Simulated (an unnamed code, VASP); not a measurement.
# Te2Mo: VASP beside the unnamed code

```
Te Mo
1.0
     3.45064    0.00000    0.00000
    -1.72532    2.98834    0.00000
     0.00000    0.00000   21.82000
Te Mo
2 1
Direct
  0.66667 0.33333 0.33400
  0.66667 0.33333 0.50158
  0.33333 0.66667 0.41776
```

Alike in both runs: task single point; functional PBEsol; k mesh 12 × 12 × 1; occupations gaussian, width 0.04 eV; no spin polarisation.

|  | VASP | unnamed code |
| --- | --- | --- |
| version | VASP 6.6.1 | unnamed code |
| potentials or method | VASP PAW PBE potentials, release 64 (Te, Mo_sv), cutoff 400 eV | scalar-relativistic, plane waves, PAW |
| valence electrons in the cell | 26 | 46 |

VASP gave:

- gap on the k mesh at the Fermi level (eV): 1.24
- least direct gap on the mesh (eV): 1.32
- rms of the force components (eV/Å): 0.045

Problem. What did the unnamed code give for the same quantities?

Solution. gap on the k mesh at the Fermi level (eV): 1.24; least direct gap on the mesh (eV): 1.32; rms of the force components (eV/Å): 0.060.

VASP's potentials were made for PBE, not for PBEsol, and the unnamed code warns of the same on its side. VASP's potentials hold 26 valence electrons a cell and the unnamed code's 46, so a difference there can come from the potentials and not from the codes. The unnamed code's warnings: xc potential rough in thin density.

Spin-orbit coupling is off throughout.

How long it took:

- unnamed code: 10 s of wall time on 2 threads of an Arm Neoverse V1, started by `dft run input.yaml --threads 2 --pin off --max-ram 5120MiB --backend cpu --events-out ev --progress --plain --runs-dir out`.

Each time is that of a single run on a host shared with other jobs, which can slow it. A run may also have computed things that aren't shown. The unnamed code was a development build.
